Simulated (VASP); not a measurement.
# GaN (P6_3mc) in VASP: a series of runs, part 2 of 2

VASP 6.6.1.

### Step 5. Single point, PBE

This run uses another cell than the first one, of 12.16 Å³/atom.

The input, INCAR:

```
PREC = Accurate
ENCUT = 600
EDIFF = 1E-6
ISMEAR = 0
SIGMA = 0.01
LREAL = False
LASPH = True
NELM = 120
ALGO = Normal
ISIF = 2
LWAVE = False
LCHARG = False
GGA = PE
NBANDS = 26
GGA_COMPAT = False
```

The input, KPOINTS:

```
regular mesh
0
Gamma
  6 6 4
```

The input, POSCAR:

```
GaN
1.0
    3.2575913871      0.0000000000      0.0000000000
   -1.6287956935      2.8211571176      0.0000000000
    0.0000000000      0.0000000000      5.2920494043
Ga N
2 2
Direct
    0.3333333333      0.6666666667      0.0000000000
    0.6666666667      0.3333333333      0.5000000000
    0.3333333333      0.6666666667      0.3750000000
    0.6666666667      0.3333333333      0.8750000000
```

Potentials or basis: VASP PAW PBE potentials, release 64 (Ga_d, N).

The run is started by

```sh
$ cat potpaw_PBE.64/Ga_d/POTCAR potpaw_PBE.64/N/POTCAR > POTCAR
$ mpirun -np 1 vasp_std > vasp.out
```

OUTCAR:

```text
PREC = Accurate
   ENCUT = 600
   EDIFF = 1E-6
   ISMEAR = 0
   LREAL = False
   LASPH = True
   NELM = 120
   ISIF = 2
   GGA = PE

 ion  position               nearest neighbor table
   1  0.333  0.667  0.000-   3 1.98   4 1.99   4 1.99   4 1.99
   2  0.667  0.333  0.500-   4 1.98   3 1.99   3 1.99   3 1.99
   3  0.333  0.667  0.375-   1 1.98   2 1.99   2 1.99   2 1.99
   4  0.667  0.333  0.875-   2 1.98   1 1.99   1 1.99   1 1.99

  LATTYP: Found a hexagonal cell.
 ALAT       =     3.2575913871
 C/A-ratio  =     1.6245283019

  Lattice vectors:

 A1 = (   3.2575913871,   0.0000000000,   0.0000000000)
 A2 = (  -1.6287956935,   2.8211571176,   0.0000000000)
 A3 = (   0.0000000000,   0.0000000000,   5.2920494043)

Analysis of symmetry for initial positions (statically):
=====================================================================
 Subroutine PRICEL returns:
 Original cell was already a primitive cell.

 Routine SETGRP: Setting up the symmetry group for a
 hexagonal supercell.

 Subroutine GETGRP returns: Found 12 space group operations
 (whereof  6 operations were pure point group operations)
 out of a pool of 24 trial point group operations.

The static configuration has the point symmetry C_3v.
 The point group associated with its full space group is C_6v.

Analysis of symmetry for dynamics (positions and initial velocities):
=====================================================================
 Subroutine PRICEL returns:
 Original cell was already a primitive cell.

 Routine SETGRP: Setting up the symmetry group for a
 hexagonal supercell.

 Subroutine GETGRP returns: Found 12 space group operations
 (whereof  6 operations were pure point group operations)
 out of a pool of 24 trial point group operations.

The dynamic configuration has the point symmetry C_3v.
 The point group associated with its full space group is C_6v.

 Subroutine INISYM returns: Found 12 space group operations
 (whereof  6 operations are pure point group operations),
 and found     1 'primitive' translations

----------------------------------------------------------------------------------------

                                     Primitive cell

  volume of cell :      48.6349

  direct lattice vectors                    reciprocal lattice vectors
     3.257591387  0.000000000  0.000000000     0.306975271  0.177232242  0.000000000
    -1.628795694  2.821157118  0.000000000     0.000000000  0.354464483  0.000000000
     0.000000000  0.000000000  5.292049404     0.000000000  0.000000000  0.188962711

  length of vectors
     3.257591387  3.257591579  5.292049404     0.354464504  0.354464483  0.188962711

  position of ions in fractional coordinates (direct lattice)
     0.333333333  0.666666667  0.000000000
     0.666666667  0.333333333  0.500000000
     0.333333333  0.666666667  0.375000000
     0.666666667  0.333333333  0.875000000

  ion indices of the primitive-cell ions
   primitive index   ion index
                 1           1
                 2           2
                 3           3
                 4           4

----------------------------------------------------------------------------------------

 KPOINTS: regular mesh

Automatic generation of k-mesh.
 Grid dimensions read from file:
 generate k-points for:    6    6    4

 Generating k-lattice:

  Cartesian coordinates                     Fractional coordinates (reciprocal lattice)
     0.051162545  0.029538707  0.000000000     0.166666667 -0.000000000  0.000000000
     0.000000000  0.059077414  0.000000000     0.000000000  0.166666667  0.000000000
     0.000000000  0.000000000  0.047240678     0.000000000  0.000000000  0.250000000

  Length of vectors
     0.059077417  0.059077414  0.047240678

  Shift w.r.t. Gamma in fractional coordinates (k-lattice)
     0.000000000  0.000000000  0.000000000

 Subroutine IBZKPT returns following result:
 ===========================================

 Found     21 irreducible k-points:

 Following reciprocal coordinates:
            Coordinates               Weight
  0.000000  0.000000  0.000000      1.000000
  0.166667  0.000000  0.000000      6.000000
  0.333333  0.000000  0.000000      6.000000
  0.500000  0.000000  0.000000      3.000000
  0.166667  0.166667  0.000000      6.000000
  0.333333  0.166667  0.000000     12.000000
[... 13 lines left out ...]
  0.333333  0.166667  0.500000     12.000000
  0.333333  0.333333  0.500000      2.000000
   k-points           NKPTS =     21   k-points in BZ     NKDIM =     21   number of bands    NBANDS=     26
   number of dos      NEDOS =    301   number of ions     NIONS =      4
   total plane-waves  NPLWV =  32928
   dimension x,y,z NGX =    28 NGY =   28 NGZ =   42
   dimension x,y,z NGXF=    56 NGYF=   56 NGZF=   84
   ions per type =               2   2
   NGX,Y,Z   is equivalent  to a cutoff of  14.29, 14.29, 13.19 a.u.
   NGXF,Y,Z  is equivalent  to a cutoff of  28.58, 28.58, 26.39 a.u.
 SYSTEM =  unknown system
   PREC   = accura    normal or accurate (medium, high low for compatibility)
   ISTART =      0    job   : 0-new  1-cont  2-samecut
   ICHARG =      2    charge: 1-file 2-atom 10-const
   ISPIN  =      1    spin polarized calculation?
   LNONCOLLINEAR =      F non collinear calculations
   LSORBIT =      F    spin-orbit coupling
   LASPH  =      T    aspherical Exc in radial PAW
   ENCUT  =  600.0 eV  44.10 Ry    6.64 a.u.   6.51  6.51 10.57*2*pi/ulx,y,z
   NELM   =    120;   NELMIN=  2; NELMDL= -5     # of ELM steps
   EDIFF  = 0.1E-05   stopping-criterion for ELM
   LREAL  =      F    real-space projection
[... 7 lines left out ...]
   TEBEG  =    0.0;   TEEND  =   0.0 temperature during run
   PSTRESS=    0.0 pullay stress
   NELECT =      36.0000    total number of electrons
   NUPDOWN=      -1.0000    fix difference up-down
   EMIN   =  10.00;   EMAX   =-10.00  energy-range for DOS
   EFERMI =   0.00;   METHOD = LEGACY
   ISMEAR =     0;   SIGMA  =   0.01  broadening in eV -4-tet -1-fermi 0-gaus
   EFERMI_NEDOS =   21; number of points for ismear=-14 and -15
   IALGO  =     38    algorithm
   IMIX   =      4    mixing-type and parameters
     AMIX     =   0.40;   BMIX     =  1.00
     AMIX_MAG =   1.60;   BMIX_MAG =  1.00
  volume/ion in A,a.u.               =      12.16        82.05
  Fermi-wavevector in a.u.,A,eV,Ry     =   1.480902  2.798500 29.838551  2.193072
  Thomas-Fermi vector in A             =   2.594879
   LORBIT       =      0    0 simple, 1 ext, 2 COOP (PROOUT), +10 PAW based schemes
   GGA     = PE    functional components
   LHFCALC =     F    Hartree Fock is set to
   AEXX    =    0.0000 exact exchange contribution
   IVDW    =     0    specifies the selected vdW correction
   LEPSILON=     F    determine dielectric tensor
   LRPA    =     F    only Hartree local field effects (RPA)
 non-spin polarized calculation
 Gauss-broadening in eV      SIGMA  =   0.01
  energy-cutoff  :      600.00
  volume of cell :       48.63
 maximum number of plane-waves:      1653
 NGX is ok and might be reduce to    28

 number of electron      36.0000004 magnetization

 Free energy of the ion-electron system (eV)
  ---------------------------------------------------
  ext. energy  EPLUGINS =         0.00000000
  ---------------------------------------------------
  free energy    TOTEN  =       -24.29870519 eV

  energy without entropy =      -24.29870519  energy(sigma->0) =      -24.29870519

 E-fermi :   4.7452     XC(G=0): -11.3383

 val. band max:        4.6729791770   @ k =   0.0000   0.0000   0.0000
 cond. band min:       6.1575436787   @ k =   0.0000   0.0000   0.0000
 fundamental gap:      1.4845645016
 Fermi energy:         4.7451778708

 k-point     1 :       0.0000    0.0000    0.0000
  band No.  band energies     occupation
      1     -10.8004      2.00000
      2     -10.0856      2.00000
      3      -8.7482      2.00000
      4      -8.7304      2.00000
      5      -8.7304      2.00000
      6      -8.6795      2.00000
[... 18 lines left out ...]
     25      15.8981      0.00000
     26      15.8981      0.00000
[... 557 lines left out ...]
      4      -8.6319      2.00000
      5      -8.6184      2.00000
      6      -8.6184      2.00000
[... 18 lines left out ...]
     25      18.0972      0.00000
     26      18.1171      0.00000

------------------------ aborting loop because EDIFF is reached ----------------------------------------

  FORCE on cell =-STRESS in cart. coord.  units (eV):
  Direction    XX          YY          ZZ          XY          YZ          ZX
  --------------------------------------------------------------------------------------
  -------------------------------------------------------------------------------------
  Total       -1.7931082     -1.7931084     -1.3290833     -0.0000000      0.0000000      0.0000000
  in kB      -59.0703162    -59.0703255    -43.7839585     -0.0000000      0.0000000      0.0000000
  external PRESSURE =     -53.9748667 kB  Pullay stress =       0.0000000 kB

 VOLUME and BASIS-vectors are now :
 -----------------------------------------------------------------------------
  energy-cutoff  :      600.00
  volume of cell :       48.63
      direct lattice vectors                 reciprocal lattice vectors
     3.257591387  0.000000000  0.000000000     0.306975271  0.177232242  0.000000000
    -1.628795694  2.821157118  0.000000000     0.000000000  0.354464483  0.000000000
     0.000000000  0.000000000  5.292049404     0.000000000  0.000000000  0.188962711

 POSITION                                       TOTAL-FORCE (eV/Angst)
 -----------------------------------------------------------------------------------
     -0.00000      1.88077      0.00000         0.000000     -0.000000     -0.115713
      1.62880      0.94039      2.64602        -0.000000     -0.000000     -0.115713
     -0.00000      1.88077      1.98452         0.000000      0.000000      0.115713
      1.62880      0.94039      4.63054        -0.000000     -0.000000      0.115713
 -----------------------------------------------------------------------------------
    total drift:                                0.000000      0.000000      0.000192

  FREE ENERGIE OF THE ION-ELECTRON SYSTEM (eV)
  ---------------------------------------------------
  free  energy   TOTEN  =       -24.2987051929 eV

  energy  without entropy=      -24.2987051929  energy(sigma->0) =      -24.29870519
```

Run time: 91 s. Hardware: 1 thread of Intel Xeon 8259CL, shared host; peak memory 0.19 GiB.

What came out:

* Free energy: -24.2987 eV
* Pressure: -5.4 GPa
* Largest force: 0.116 eV/Å
* Band gap on the k mesh: 1.48 eV

Forces on the atoms (eV/Å):
```
Ga   0.000  0.000 -0.116
Ga   0.000  0.000 -0.116
N    0.000  0.000  0.116
N    0.000  0.000  0.116
```

Stress tensor (GPa, compression positive):
```
-5.91  0.00  0.00
 0.00 -5.91  0.00
 0.00  0.00 -4.38
```

Caveat: the cell stands under tension.

### Step 6. Single point, PBE

This run uses another cell than the first one, of 12.44 Å³/atom.

Changes to INCAR since step 5:

```diff
@@ -11,4 +11,6 @@
 LWAVE = False
-LCHARG = False
+LCHARG = True
 GGA = PE
+LELF = True
+LVHAR = True
 NBANDS = 26
```

The input, KPOINTS:

```
Automatic mesh
0
Gamma
  6 6 4
```

The input, POSCAR:

```
GaN
1.0
    3.2826507672      0.0000000000      0.0000000000
   -1.6413253836      2.8428591790      0.0000000000
    0.0000000000      0.0000000000      5.3327590764
Ga N
2 2
Direct
    0.3333333333      0.6666666667      0.0000000000
    0.6666666667      0.3333333333      0.5000000000
    0.3333333333      0.6666666667      0.3750000000
    0.6666666667      0.3333333333      0.8750000000
```

Potentials or basis: VASP PAW PBE potentials, release 64 (Ga_d, N).

The run is started by

```sh
$ cat potpaw_PBE.64/Ga_d/POTCAR potpaw_PBE.64/N/POTCAR > POTCAR
$ mpirun -np 1 vasp_std > vasp.out
```

Wall time 81 s (1 thread of Intel Xeon 8259CL, shared host); peak memory 0.19 GiB.

The run converged. Its results:

```yaml
Free_energy: -24.2507 eV
Pressure: -8.6 GPa
Largest_force: 0.110 eV/Å
Band_gap_on_the_k_mesh: 1.33 eV
```

Forces in eV/Å, atoms in the order of the input:
```
Ga   0.000  0.000 -0.110
Ga   0.000  0.000 -0.110
N    0.000  0.000  0.110
N    0.000  0.000  0.110
```

Stress tensor (GPa, compression positive):
```
-9.11  0.00  0.00
 0.00 -9.11  0.00
 0.00  0.00 -7.73
```

Levels at points of the mesh, in eV from the valence-band top:
| k point | band 14 | band 15 | band 16 | band 17 | band 18 | band 19 | band 20 | band 21 | band 22 | band 23 |
| --- | --- | --- | --- | --- | --- | --- | --- | --- | --- | --- |
| (0.00, 0.00, 0.00) | -0.95 | -0.95 | -0.06 | 0.00 | 0.00 | 1.33 | 3.69 | 8.70 | 9.37 | 9.37 |
| (0.50, 0.00, 0.00) | -4.98 | -3.86 | -2.47 | -2.00 | -0.88 | 4.78 | 5.00 | 5.84 | 7.89 | 9.84 |
| (0.00, 0.00, 0.50) | -3.72 | -0.49 | -0.49 | -0.49 | -0.49 | 3.69 | 3.69 | 8.03 | 8.03 | 9.88 |
| (0.50, 0.00, 0.50) | -6.16 | -1.74 | -1.74 | -1.74 | -1.74 | 4.10 | 4.10 | 7.23 | 7.23 | 9.47 |

Caveat: the cell stands under tension.

### Step 7. Overview

```tsv
cell	gap on the mesh (eV)	pressure (GPa)	largest force (eV/Å)
a = 3.153, b = 3.153, c = 5.123 Å, angles 90.0, 90.0, 120.0°, 4 atoms	2.14	12.6	0.14
a = 3.206, b = 3.206, c = 5.209 Å, angles 90.0, 90.0, 120.0°, 4 atoms	1.80	2.4	0.13
a = 3.232, b = 3.232, c = 5.251 Å, angles 90.0, 90.0, 120.0°, 4 atoms	1.64	-1.7	0.12
a = 3.258, b = 3.258, c = 5.292 Å, angles 90.0, 90.0, 120.0°, 4 atoms	1.48	-5.4	0.12
a = 3.283, b = 3.283, c = 5.333 Å, angles 90.0, 90.0, 120.0°, 4 atoms	1.33	-8.6	0.11
```

Alike in all rows: task single point; level PBE; potentials or basis VASP PAW PBE potentials, release 64 (Ga_d, N); no spin polarisation; k mesh 6 × 6 × 4; cutoff (eV) 600; smearing gaussian 0.01 eV.

Caveats: the cell stands under tension (at least some runs); the cell stands under pressure (at least some runs).

Absolute energies hang on the potentials; compare differences alone.
